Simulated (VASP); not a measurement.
# Fe (Fmmm) in VASP: further runs, part 2 of 3

VASP 6.6.1. Earlier steps stand in the parts before.

### Step 3. Single point, PBEsol, collinear spin, ferromagnetic start

File INCAR:

```
SYSTEM = Fe
ALGO     = Normal         ! electronic algorithm
EDIFF    = 1E-6           ! SCF threshold, eV
ENCUT    = 520            ! plane-wave cutoff, eV
GGA      = PS             ! functional
ISIF     = 2              ! what is computed and relaxed
ISMEAR   = -1             ! smearing method
ISPIN    = 2              ! spin polarisation
LASPH    = .TRUE.         ! aspherical terms in the spheres
LCHARG   = .FALSE.        ! write CHGCAR
LMAXMIX  = 4              ! l up to which the mixer works
LORBIT   = 11             ! projections on sites
LREAL    = .FALSE.        ! projectors in reciprocal space
LWAVE    = .FALSE.        ! write WAVECAR
MAGMOM   = 3.8            ! initial moments
NBANDS   = 14             ! bands
NELM     = 150            ! most SCF steps
NUPDOWN  = 3.8            ! fixed moment
PREC     = Accurate       ! precision mode
SIGMA    = 0.05           ! smearing width, eV
```

File KPOINTS:

```
k-points
0
G
  11 11 11
  0 0 0
```

File POSCAR:

```
Fe
1.0
    0.0000000000      1.9417396906      1.9651051623
    1.4984397099      0.0000000000      1.9651051623
    1.4984397099      1.9417396906      0.0000000000
Fe
1
Direct
    0.0000000000      0.0000000000      0.0000000000
```

Potentials or basis: VASP PAW PBE potentials, release 64 (Fe).

Launch:

```console
> cat potpaw_PBE.64/Fe/POTCAR > POTCAR
> mpirun -np 1 vasp_std > vasp.out
```

OUTCAR:

```text
SYSTEM = Fe
   EDIFF = 1E-6
   ENCUT = 520
   GGA = PS
   ISIF = 2
   ISMEAR = -1
   ISPIN = 2
   LASPH = .TRUE.
   LORBIT = 11
   LREAL = .FALSE.
   NELM = 150
   NUPDOWN = 3.8
   PREC = Accurate

 ion  position               nearest neighbor table
   1  0.000  0.000  0.000-

  LATTYP: Found a face centered orthorhombic cell.
 ALAT       =     2.9968794198
 B/A-ratio  =     1.2958410524
 C/A-ratio  =     1.3114342535

  Lattice vectors:

 A1 = (   0.0000000000,   1.9417396906,   1.9651051623)
 A2 = (   1.4984397099,   0.0000000000,   1.9651051623)
 A3 = (   1.4984397099,   1.9417396906,   0.0000000000)

Analysis of symmetry for initial positions (statically):
=====================================================================
 Subroutine PRICEL returns:
 Original cell was already a primitive cell.

 Routine SETGRP: Setting up the symmetry group for a
 face centered orthorhombic supercell.

 Subroutine GETGRP returns: Found  8 space group operations
 (whereof  8 operations were pure point group operations)
 out of a pool of  8 trial point group operations.

The static configuration has the point symmetry D_2h.

Analysis of symmetry for dynamics (positions and initial velocities):
=====================================================================
 Subroutine PRICEL returns:
 Original cell was already a primitive cell.

 Routine SETGRP: Setting up the symmetry group for a
 face centered orthorhombic supercell.

 Subroutine GETGRP returns: Found  8 space group operations
 (whereof  8 operations were pure point group operations)
 out of a pool of  8 trial point group operations.

The dynamic configuration has the point symmetry D_2h.

Analysis of structural, dynamic, and magnetic symmetry:
=====================================================================
 Subroutine PRICEL returns:
 Original cell was already a primitive cell.

 Routine SETGRP: Setting up the symmetry group for a
 face centered orthorhombic supercell.

 Subroutine GETGRP returns: Found  8 space group operations
 (whereof  8 operations were pure point group operations)
 out of a pool of  8 trial point group operations.

The overall configuration has the point symmetry D_2h.

 Subroutine INISYM returns: Found  8 space group operations
 (whereof  8 operations are pure point group operations),
 and found     1 'primitive' translations

----------------------------------------------------------------------------------------

                                     Primitive cell

  volume of cell :      11.4353

  direct lattice vectors                    reciprocal lattice vectors
     0.000000000  1.941739691  1.965105162    -0.333680426  0.257501045  0.254439309
     1.498439710  0.000000000  1.965105162     0.333680426 -0.257501045  0.254439309
     1.498439710  1.941739691  0.000000000     0.333680426  0.257501045 -0.254439309

  length of vectors
     2.762605894  2.471226388  2.452687218     0.492329947  0.492329947  0.492329947

  position of ions in fractional coordinates (direct lattice)
     0.000000000  0.000000000  0.000000000

  ion indices of the primitive-cell ions
   primitive index   ion index
                 1           1

----------------------------------------------------------------------------------------

[... 77 lines left out ...]
   POTIM  = 0.5000    time-step for ionic-motion
   TEBEG  =    0.0;   TEEND  =   0.0 temperature during run
   PSTRESS=    0.0 pullay stress
   NELECT =       8.0000    total number of electrons
   NUPDOWN=       3.8000    fix difference up-down
   EMIN   =  10.00;   EMAX   =-10.00  energy-range for DOS
   EFERMI =   0.00;   METHOD = LEGACY
   ISMEAR =    -1;   SIGMA  =   0.05  broadening in eV -4-tet -1-fermi 0-gaus
   EFERMI_NEDOS =   21; number of points for ismear=-14 and -15
   IALGO  =     38    algorithm
   IMIX   =      4    mixing-type and parameters
     AMIX     =   0.40;   BMIX     =  1.00
     AMIX_MAG =   1.60;   BMIX_MAG =  1.00
  volume/ion in A,a.u.               =      11.44        77.17
  Fermi-wavevector in a.u.,A,eV,Ry     =   1.453303  2.746344 28.736719  2.112089
  Thomas-Fermi vector in A             =   2.570585
   LORBIT       =     11    0 simple, 1 ext, 2 COOP (PROOUT), +10 PAW based schemes
   GGA     = PS    functional components
   LHFCALC =     F    Hartree Fock is set to
   AEXX    =    0.0000 exact exchange contribution
   IVDW    =     0    specifies the selected vdW correction
   LEPSILON=     F    determine dielectric tensor
   LRPA    =     F    only Hartree local field effects (RPA)
 spin polarized calculation
  energy-cutoff  :      520.00
  volume of cell :       11.44
 maximum number of plane-waves:       337
 NGX is ok and might be reduce to    24

 number of electron       8.0000000 magnetization       3.8000000

 Free energy of the ion-electron system (eV)
  ---------------------------------------------------
  ext. energy  EPLUGINS =         0.00000000
  ---------------------------------------------------
  free energy    TOTEN  =        -7.26084296 eV

  energy without entropy =       -7.25011038  energy(sigma->0) =       -7.25547667

 E-fermi :   5.2454     XC(G=0): -13.2130

 val. band max:       10.3830594209   @ k =  -0.0909   0.3636   0.3636
 cond. band min:       5.2472817682   @ k =  -0.3636   0.1818   0.0000
 fundamental gap:     -5.1357776526
 Fermi energy:        10.3956663088

 spin component 1

 k-point     1 :       0.0000    0.0000    0.0000
  band No.  band energies     occupation
      1      -3.3346      1.00000
      2       2.4681      1.00000
      3       2.5698      1.00000
      4       2.9095      1.00000
      5       3.8349      1.00000
      6       4.2564      1.00000
      7      28.9053      0.00000
      8      30.4137      0.00000
      9      30.6723      0.00000
     10      34.6567      0.00000
     11      35.7432      0.00000
     12      35.9763      0.00000
     13      36.2968      0.00000
     14      36.3726      0.00000
[... 379 lines left out ...]
      3       2.2560      1.00000
      4       3.7374      1.00000
      5       4.0460      1.00000
      6       4.9049      1.00000
      7      19.8745      0.00000
      8      20.7529      0.00000
      9      27.6784      0.00000
     10      31.2726      0.00000
     11      34.7855      0.00000
     12      38.2101      0.00000
     13      41.2659      0.00000
     14      42.0042      0.00000

 [... further k-points ...]

 spin component 2

 k-point     1 :       0.0000    0.0000    0.0000
  band No.  band energies     occupation
      1      -2.0384      1.00000
      2       5.7506      0.00004
      3       5.8756      0.00000
      4       6.3530      0.00000
      5       7.3491      0.00000
      6       7.9345      0.00000
      7      29.8339      0.00000
      8      31.3748      0.00000
      9      31.6675      0.00000
     10      36.0202      0.00000
     11      36.7975      0.00000
     12      37.8949      0.00000
     13      38.3009      0.00000
     14      38.3994      0.00000
[... 379 lines left out ...]
      3       5.3948      0.04800
      4       7.2227      0.00000
      5       7.6808      0.00000
      6       8.3495      0.00000
      7      21.7562      0.00000
      8      22.4800      0.00000
      9      29.3184      0.00000
     10      32.5320      0.00000
     11      36.2431      0.00000
     12      39.6170      0.00000
     13      43.0067      0.00000
     14      43.5400      0.00000

 [... further k-points ...]

------------------------ aborting loop because EDIFF is reached ----------------------------------------

  FORCE on cell =-STRESS in cart. coord.  units (eV):
  Direction    XX          YY          ZZ          XY          YZ          ZX
  --------------------------------------------------------------------------------------
  -------------------------------------------------------------------------------------
  Total        3.3835887      3.4229532      3.2268079     -0.0000000      0.0000000      0.0000000
  in kB      474.0695695    479.5848695    452.1032415     -0.0000000      0.0000000      0.0000000
  external PRESSURE =     468.5858935 kB  Pullay stress =       0.0000000 kB

 VOLUME and BASIS-vectors are now :
 -----------------------------------------------------------------------------
  energy-cutoff  :      520.00
  volume of cell :       11.44
      direct lattice vectors                 reciprocal lattice vectors
     0.000000000  1.941739691  1.965105162    -0.333680426  0.257501045  0.254439309
     1.498439710  0.000000000  1.965105162     0.333680426 -0.257501045  0.254439309
     1.498439710  1.941739691  0.000000000     0.333680426  0.257501045 -0.254439309

 POSITION                                       TOTAL-FORCE (eV/Angst)
 -----------------------------------------------------------------------------------
      0.00000      0.00000      0.00000         0.000000      0.000000     -0.000000
 -----------------------------------------------------------------------------------
    total drift:                                0.000000     -0.000000      0.000000

  FREE ENERGIE OF THE ION-ELECTRON SYSTEM (eV)
  ---------------------------------------------------
  free  energy   TOTEN  =        -7.2608429595 eV

  energy  without entropy=       -7.2501103790  energy(sigma->0) =       -7.25547667

 total charge

# of ion       s       p       d       tot
------------------------------------------
    1        0.534   0.655   6.049   7.238

 magnetization (x)

# of ion       s       p       d       tot
------------------------------------------
    1        0.043   0.217   3.379   3.640
```

It took 31 s on 1 thread of Intel Xeon Platinum 8559C (Emerald Rapids), shared host; peak memory 0.17 GiB.

What came out:

```
Free energy                                           : -7.2608 eV
Pressure                                              : 46.9 GPa
Net moment                                            : 3.80 μB per cell
Site moments                                          : Fe +3.64 μB
Valence electrons inside the program's atomic spheres : Fe 7.24
```

Caveat: the cell stands under pressure; the PAW data sets were made with another functional, which shifts forces and pressure a little; the total moment is fixed, so each spin has its own Fermi level and the state may be an excited one.

(Continued in part 3 of 3.)
